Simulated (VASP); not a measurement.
# Ag2BrCl (R-3m) in VASP: single point with PBE

Aim: the single point of Ag2BrCl with PBE.

Everything below comes from runs of VASP 6.6.1. Logs are shortened: lines on timing, memory, paths and dates and some standing lists are left out, and cuts for length are marked.

## Step 1: The cell of the first run

It takes space group R-3m (No. 166, trigonal). The conventional cell has a = 4.067 Å, b = 4.067 Å, c = 19.137 Å, α = 90.00°, β = 90.00°, γ = 120.00°. Cl (site symmetry -3m) has 6 Ag at 2.80 Å within 3.7 Å. Br (site symmetry -3m) has 6 Ag at 2.88 Å within 3.8 Å. Within 3.9 Å of Ag (site symmetry 3m) lie 3 Cl at 2.80 Å and 3 Br at 2.88 Å and 3 Ag at 3.84 Å.

## Step 2: Single point, PBE (epitaxial xy strain +1.3%)

INCAR reads:

```
SYSTEM = Ag2BrCl
PREC = Accurate
ENCUT = 520
EDIFF = 1E-6
ISMEAR = -1
SIGMA = 0.02
LREAL = .FALSE.
LASPH = .TRUE.
NELM = 100
ALGO = Fast
ISIF = 2
LWAVE = .FALSE.
LCHARG = .FALSE.
GGA = PE
NBANDS = 26
```

KPOINTS reads:

```
Automatic mesh
0
G
  8 8 8
  0 0 0
```

POSCAR reads:

```
Ag2BrCl
1.0
    2.0335799139      1.1740879107      6.3791422196
   -2.0335799139      1.1740879107      6.3791422196
    0.0000000000     -2.3481758214      6.3791422196
Cl Br Ag
1 1 2
Direct
    1.0000000000      0.0000000000      0.0000000000
    0.5000000000      0.5000000000      0.5000000000
    0.2538750265      0.2538750265      0.2538750265
    0.7461249735      0.7461249735      0.7461249735
```

Potentials or basis: VASP PAW PBE potentials, release 64 (Cl, Br, Ag).

Launch:

```sh
$ cat potpaw_PBE.64/Cl/POTCAR potpaw_PBE.64/Br/POTCAR potpaw_PBE.64/Ag/POTCAR > POTCAR
$ mpirun -np 1 vasp_std > vasp.out
```

OUTCAR:

```text
SYSTEM = Ag2BrCl
   PREC = Accurate
   ENCUT = 520
   EDIFF = 1E-6
   ISMEAR = -1
   LREAL = .FALSE.
   LASPH = .TRUE.
   NELM = 100
   ISIF = 2
   GGA = PE

 ion  position               nearest neighbor table
   1  0.000  0.000  0.000-   4 2.80   3 2.80   4 2.80   4 2.80   3 2.80   3 2.80
   2  0.500  0.500  0.500-   3 2.88   4 2.88   3 2.88   3 2.88   4 2.88   4 2.88
   3  0.254  0.254  0.254-   1 2.80   1 2.80   1 2.80   2 2.88   2 2.88   2 2.88
   4  0.746  0.746  0.746-   1 2.80   1 2.80   1 2.80   2 2.88   2 2.88   2 2.88

  LATTYP: Found a trigonal (rhomboedric) cell.
 ALAT       =     6.7976014260
 COS(alpha) =     0.8210049215

  Lattice vectors:

 A1 = (   2.0335799139,   1.1740879107,   6.3791422196)
 A2 = (  -2.0335799139,   1.1740879107,   6.3791422196)
 A3 = (   0.0000000000,  -2.3481758214,   6.3791422196)

Analysis of symmetry for initial positions (statically):
=====================================================================
 Subroutine PRICEL returns:
 Original cell was already a primitive cell.

 Routine SETGRP: Setting up the symmetry group for a
 trigonal (rhombohedral) supercell.

 Subroutine GETGRP returns: Found 12 space group operations
 (whereof 12 operations were pure point group operations)
 out of a pool of 12 trial point group operations.

The static configuration has the point symmetry D_3d.

Analysis of symmetry for dynamics (positions and initial velocities):
=====================================================================
 Subroutine PRICEL returns:
 Original cell was already a primitive cell.

 Routine SETGRP: Setting up the symmetry group for a
 trigonal (rhombohedral) supercell.

 Subroutine GETGRP returns: Found 12 space group operations
 (whereof 12 operations were pure point group operations)
 out of a pool of 12 trial point group operations.

The dynamic configuration has the point symmetry D_3d.

 Subroutine INISYM returns: Found 12 space group operations
 (whereof 12 operations are pure point group operations),
 and found     1 'primitive' translations

----------------------------------------------------------------------------------------

                                     Primitive cell

  volume of cell :      91.3851

  direct lattice vectors                    reciprocal lattice vectors
     2.033579914  1.174087911  6.379142220     0.245871823  0.141954163  0.052253629
    -2.033579914  1.174087911  6.379142220    -0.245871823  0.141954163  0.052253629
     0.000000000 -2.348175821  6.379142220     0.000000000 -0.283908326  0.052253629

  length of vectors
     6.797601426  6.797601426  6.797601426     0.288676946  0.288676946  0.288676946

  position of ions in fractional coordinates (direct lattice)
     0.000000000  0.000000000  0.000000000
     0.500000000  0.500000000  0.500000000
     0.253875026  0.253875026  0.253875026
     0.746124974  0.746124974  0.746124974

  ion indices of the primitive-cell ions
   primitive index   ion index
                 1           1
                 2           2
                 3           3
                 4           4

----------------------------------------------------------------------------------------

 KPOINTS: Automatic mesh

Automatic generation of k-mesh.
 Grid dimensions read from file:
 generate k-points for:    8    8    8

 Generating k-lattice:

  Cartesian coordinates                     Fractional coordinates (reciprocal lattice)
     0.030733978  0.017744270  0.006531704     0.125000000  0.000000000  0.000000000
    -0.030733978  0.017744270  0.006531704     0.000000000  0.125000000  0.000000000
     0.000000000 -0.035488541  0.006531704     0.000000000  0.000000000  0.125000000

  Length of vectors
     0.036084618  0.036084618  0.036084618

  Shift w.r.t. Gamma in fractional coordinates (k-lattice)
     0.000000000  0.000000000  0.000000000

 Subroutine IBZKPT returns following result:
 ===========================================

 Found     65 irreducible k-points:

 Following reciprocal coordinates:
            Coordinates               Weight
  0.000000  0.000000  0.000000      1.000000
  0.125000 -0.000000  0.000000      6.000000
  0.250000 -0.000000  0.000000      6.000000
  0.375000 -0.000000  0.000000      6.000000
  0.500000 -0.000000  0.000000      3.000000
  0.125000  0.125000  0.000000      6.000000
[... 16 lines left out ...]
  0.250000  0.125000  0.125000      6.000000
  0.375000  0.125000  0.125000      6.000000
 [... further k-points ...]
   k-points           NKPTS =     65   k-points in BZ     NKDIM =     65   number of bands    NBANDS=     26
   number of dos      NEDOS =    301   number of ions     NIONS =      4
   total plane-waves  NPLWV = 157464
   dimension x,y,z NGX =    54 NGY =   54 NGZ =   54
   dimension x,y,z NGXF=   108 NGYF=  108 NGZF=  108
   ions per type =               1   1   2
   NGX,Y,Z   is equivalent  to a cutoff of  13.21, 13.21, 13.21 a.u.
   NGXF,Y,Z  is equivalent  to a cutoff of  26.41, 26.41, 26.41 a.u.
 SYSTEM =  Ag2BrCl
   PREC   = accura    normal or accurate (medium, high low for compatibility)
   ISTART =      0    job   : 0-new  1-cont  2-samecut
   ICHARG =      2    charge: 1-file 2-atom 10-const
   ISPIN  =      1    spin polarized calculation?
   LNONCOLLINEAR =      F non collinear calculations
   LSORBIT =      F    spin-orbit coupling
   LASPH  =      T    aspherical Exc in radial PAW
   ENCUT  =  520.0 eV  38.22 Ry    6.18 a.u.  12.64 12.64 12.64*2*pi/ulx,y,z
   NELM   =    100;   NELMIN=  2; NELMDL= -5     # of ELM steps
   EDIFF  = 0.1E-05   stopping-criterion for ELM
   LREAL  =      F    real-space projection
   EDIFFG = 0.1E-04   stopping-criterion for IOM
   NSW    =      0    number of steps for IOM
   IBRION =     -1    ionic relax: 0-MD 1-quasi-New 2-CG
   NFREE  =      0    steps in history (QN), initial steepest desc. (CG)
   ISIF   =      2    stress and relaxation
   ISYM   =      2    0-nonsym 1-usesym 2-fastsym
   POTIM  = 0.5000    time-step for ionic-motion
   TEBEG  =    0.0;   TEEND  =   0.0 temperature during run
   PSTRESS=    0.0 pullay stress
   NELECT =      36.0000    total number of electrons
   NUPDOWN=      -1.0000    fix difference up-down
   EMIN   =  10.00;   EMAX   =-10.00  energy-range for DOS
   EFERMI =   0.00;   METHOD = LEGACY
   ISMEAR =    -1;   SIGMA  =   0.02  broadening in eV -4-tet -1-fermi 0-gaus
   EFERMI_NEDOS =   21; number of points for ismear=-14 and -15
   IALGO  =     68    algorithm
   IMIX   =      4    mixing-type and parameters
     AMIX     =   0.40;   BMIX     =  1.00
     AMIX_MAG =   1.60;   BMIX_MAG =  1.00
  volume/ion in A,a.u.               =      22.85       154.17
  Fermi-wavevector in a.u.,A,eV,Ry     =   1.200099  2.267859 19.595634  1.440238
  Thomas-Fermi vector in A             =   2.335944
   LORBIT       =      0    0 simple, 1 ext, 2 COOP (PROOUT), +10 PAW based schemes
   GGA     = PE    functional components
   LHFCALC =     F    Hartree Fock is set to
   AEXX    =    0.0000 exact exchange contribution
   IVDW    =     0    specifies the selected vdW correction
   LEPSILON=     F    determine dielectric tensor
   LRPA    =     F    only Hartree local field effects (RPA)
 non-spin polarized calculation
 RMM-DIIS sequential band-by-band and
  energy-cutoff  :      520.00
  volume of cell :       91.39
 maximum number of plane-waves:      2486
 NGX is ok and might be reduce to    54
   NGX = 25   NGY = 25   NGZ = 25

 number of electron      36.0000000 magnetization

 Free energy of the ion-electron system (eV)
  ---------------------------------------------------
  ext. energy  EPLUGINS =         0.00000000
  ---------------------------------------------------
  free energy    TOTEN  =       -10.37998325 eV

  energy without entropy =      -10.37998325  energy(sigma->0) =      -10.37998325

 E-fermi :   3.9218     XC(G=0):  -9.8308

 val. band max:        3.5468210587   @ k =   0.0000   0.0000   0.0000
 cond. band min:       4.2684674601   @ k =   0.0000   0.0000   0.0000
 fundamental gap:      0.7216464014
 Fermi energy:         3.9217518756

 k-point     1 :       0.0000    0.0000    0.0000
  band No.  band energies     occupation
      1     -11.5306      2.00000
      2     -10.9952      2.00000
      3      -1.5662      2.00000
      4      -0.6646      2.00000
      5      -0.6646      2.00000
      6       0.9186      2.00000
[... 18 lines left out ...]
     25      13.7273      0.00000
     26      14.2018      0.00000

 k-point     2 :       0.1250   -0.0000    0.0000
  band No.  band energies     occupation
      1     -11.4854      2.00000
      2     -10.9850      2.00000
      3      -1.4222      2.00000
      4      -0.6319      2.00000
      5      -0.6196      2.00000
      6       0.2780      2.00000
[... 18 lines left out ...]
     25      13.3633      0.00000
     26      13.5053      0.00000

 k-point     3 :       0.2500   -0.0000    0.0000
  band No.  band energies     occupation
      1     -11.3771      2.00000
      2     -10.9548      2.00000
      3      -1.1064      2.00000
      4      -0.6650      2.00000
      5      -0.5516      2.00000
      6      -0.3356      2.00000
[... 18 lines left out ...]
     25      11.8694      0.00000
     26      12.8159      0.00000

 k-point     4 :       0.3750   -0.0000    0.0000
  band No.  band energies     occupation
      1     -11.2718      2.00000
      2     -10.9146      2.00000
      3      -1.0607      2.00000
      4      -0.8132      2.00000
      5      -0.4654      2.00000
      6      -0.4227      2.00000
[... 18 lines left out ...]
     25      12.1712      0.00000
     26      12.5927      0.00000

 k-point     5 :       0.5000   -0.0000    0.0000
  band No.  band energies     occupation
      1     -11.2300      2.00000
      2     -10.8940      2.00000
      3      -1.0919      2.00000
      4      -0.8646      2.00000
      5      -0.4393      2.00000
      6      -0.4238      2.00000
[... 18 lines left out ...]
     25      12.2493      0.00000
     26      12.6115      0.00000

 k-point     6 :       0.1250    0.1250    0.0000
  band No.  band energies     occupation
      1     -11.4812      2.00000
      2     -10.9901      2.00000
      3      -1.3954      2.00000
      4      -0.6411      2.00000
      5      -0.5838      2.00000
      6       0.4639      2.00000
[... 427 lines left out ...]
 k-point    21 :       0.5000    0.5000    0.0000
  band No.  band energies     occupation
      1     -11.2302      2.00000
      2     -10.8917      2.00000
      3      -1.6291      2.00000
      4      -0.6834      2.00000
      5      -0.6147      2.00000
      6      -0.4302      2.00000
[... 18 lines left out ...]
     25      12.3514      0.00000
     26      14.5611      0.00000

 k-point    22 :       0.1250    0.1250    0.1250
  band No.  band energies     occupation
      1     -11.5171      2.00000
      2     -11.0117      2.00000
      3      -1.4920      2.00000
      4      -0.6359      2.00000
      5      -0.6359      2.00000
      6       0.7731      2.00000
[... 18 lines left out ...]
     25      13.6910      0.00000
     26      13.6910      0.00000

 k-point    23 :       0.2500    0.1250    0.1250
  band No.  band energies     occupation
      1     -11.4664      2.00000
      2     -11.0078      2.00000
      3      -1.3443      2.00000
      4      -0.6274      2.00000
      5      -0.5334      2.00000
      6       0.0321      2.00000
[... 18 lines left out ...]
     25      12.8912      0.00000
     26      13.3246      0.00000

 k-point    24 :       0.3750    0.1250    0.1250
  band No.  band energies     occupation
      1     -11.3618      2.00000
      2     -10.9721      2.00000
      3      -1.1711      2.00000
      4      -0.7318      2.00000
      5      -0.5852      2.00000
      6      -0.2288      2.00000
[... 18 lines left out ...]
     25      11.8709      0.00000
     26      13.0885      0.00000

 [... further k-points ...]

------------------------ aborting loop because EDIFF is reached ----------------------------------------

  FORCE on cell =-STRESS in cart. coord.  units (eV):
  Direction    XX          YY          ZZ          XY          YZ          ZX
  --------------------------------------------------------------------------------------
  -------------------------------------------------------------------------------------
  Total        0.5053912      0.5053912      0.7334911      0.0000000      0.0000000      0.0000000
  in kB        8.8605938      8.8605938     12.8596757      0.0000000      0.0000000      0.0000000
  external PRESSURE =      10.1936211 kB  Pullay stress =       0.0000000 kB

 VOLUME and BASIS-vectors are now :
 -----------------------------------------------------------------------------
  energy-cutoff  :      520.00
  volume of cell :       91.39
      direct lattice vectors                 reciprocal lattice vectors
     2.033579914  1.174087911  6.379142220     0.245871823  0.141954163  0.052253629
    -2.033579914  1.174087911  6.379142220    -0.245871823  0.141954163  0.052253629
     0.000000000 -2.348175821  6.379142220     0.000000000 -0.283908326  0.052253629

 POSITION                                       TOTAL-FORCE (eV/Angst)
 -----------------------------------------------------------------------------------
      0.00000      0.00000      0.00000         0.000000      0.000000      0.000000
      0.00000      0.00000      9.56871         0.000000     -0.000000      0.000000
      0.00000      0.00000      4.85851         0.000000      0.000000     -0.033918
      0.00000      0.00000     14.27891         0.000000      0.000000      0.033918
 -----------------------------------------------------------------------------------
    total drift:                               -0.000000     -0.000000      0.000000

  FREE ENERGIE OF THE ION-ELECTRON SYSTEM (eV)
  ---------------------------------------------------
  free  energy   TOTEN  =       -10.3799832516 eV

  energy  without entropy=      -10.3799832515  energy(sigma->0) =      -10.37998325
```

Wall time 3.4 min (1 thread of Intel Xeon 6975P-C (Granite Rapids), shared host); peak memory 0.49 GiB.

Results:

```
Free energy            : -10.3800 eV
Pressure               : 1.0 GPa
Largest force          : 0.034 eV/Å
Band gap on the k mesh : 0.72 eV
```

Forces on the atoms (eV/Å):
```
Cl   0.000  0.000  0.000
Br   0.000  0.000  0.000
Ag   0.000  0.000 -0.034
Ag   0.000  0.000  0.034
```

Stress tensor (GPa, compression positive):
```
0.89 0.00 0.00
0.00 0.89 0.00
0.00 0.00 1.29
```

Levels at points of the mesh, in eV from the valence-band top:
| k point | band 16 | band 17 | band 18 | band 19 | band 20 | band 21 |
| --- | --- | --- | --- | --- | --- | --- |
| (0.00, 0.00, 0.00) | -1.90 | 0.00 | 0.00 | 0.72 | 3.88 | 6.59 |
| (0.50, 0.00, 0.00) | -1.22 | -1.05 | -0.88 | 3.47 | 3.85 | 6.37 |
| (0.50, 0.50, 0.00) | -1.96 | -0.08 | -0.02 | 1.97 | 4.03 | 6.27 |
| (0.50, 0.50, 0.50) | -0.99 | -0.60 | -0.60 | 2.83 | 2.87 | 7.51 |

Caveat: the cell differs from its parent crystal (epitaxial xy strain +1.3%). A k mesh can miss the band edges.
